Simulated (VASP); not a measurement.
Crystal: Cd4Se3S.

```
CELL_PARAMETERS angstrom
-2.94517 2.94517 5.89035
2.94517 -2.94517 5.89035
2.94517 2.94517 -5.89035
ATOMIC_POSITIONS crystal
Cd 0.87500 0.37500 0.00000
Cd 0.12500 0.12500 0.50000
Cd 0.37500 0.87500 0.00000
Cd 0.62500 0.62500 0.50000
Se 0.25000 0.75000 0.50000
Se 0.75000 0.25000 0.50000
Se 0.00000 0.00000 0.00000
S 0.50000 0.50000 0.00000
```

- Program: VASP 6.6.1
- Task: relaxation of cell and atoms
- Functional: PBE
- Potentials or basis: VASP PAW PBE potentials, release 64 (Cd, Se, S)
- Cutoff: 600 eV
- k mesh: 4 × 4 × 4
- Occupations: gaussian, width 0.1 eV
- Spin: no spin polarisation

At the start: pressure 7.9 GPa; volume 25.55 Å³/atom.

Q: How do energy, volume and symmetry change on relaxing?

A: Over 6 steps the energy falls by 83.7 meV/atom and the volume is 28.91 Å³/atom (+13.2 %); space group I-42m (No. 121, to 0.1 Å) before and after.

Step by step:
```tsv
step	energy change (eV)	largest force (eV/Å)	pressure (GPa)	volume (Å³)
1	0.0000	0.6389	7.88	204.37
2	-0.5604	0.2296	-2.14	243.84
3	-0.6370	0.3183	-0.13	232.20
4	-0.6368	0.3131	-0.24	232.78
5	-0.6535	0.2234	-0.18	232.35
6	-0.6696	0.0389	-0.02	231.29
```

Final structure:
```cif
data_structure
_symmetry_space_group_name_H-M 'P 1'
_symmetry_Int_Tables_number 1
_cell_length_a 7.5177
_cell_length_b 7.5177
_cell_length_c 7.5177
_cell_angle_alpha 131.807
_cell_angle_beta 131.807
_cell_angle_gamma 70.534
_cell_volume 231.29
loop_
_atom_site_label
_atom_site_type_symbol
_atom_site_fract_x
_atom_site_fract_y
_atom_site_fract_z
_atom_site_occupancy
Cd1 Cd 0.86422 0.37901 0.00000 1
Cd2 Cd 0.13578 0.13578 0.51478 1
Cd3 Cd 0.37901 0.86422 0.00000 1
Cd4 Cd 0.62099 0.62099 0.48522 1
Se1 Se 0.25000 0.75000 0.50000 1
Se2 Se 0.75000 0.25000 0.50000 1
Se3 Se 0.00000 0.00000 0.00000 1
S1 S 0.50000 0.50000 0.00000 1
```

Run time: the PBE cell relaxation behind this (8 atoms in its input) took 9.8 min of wall time on one MPI rank of AMD EPYC 9R45 (Zen 5). The command was `mpirun -np 1 vasp_std > vasp.out`. The host was shared, so the time is rough.
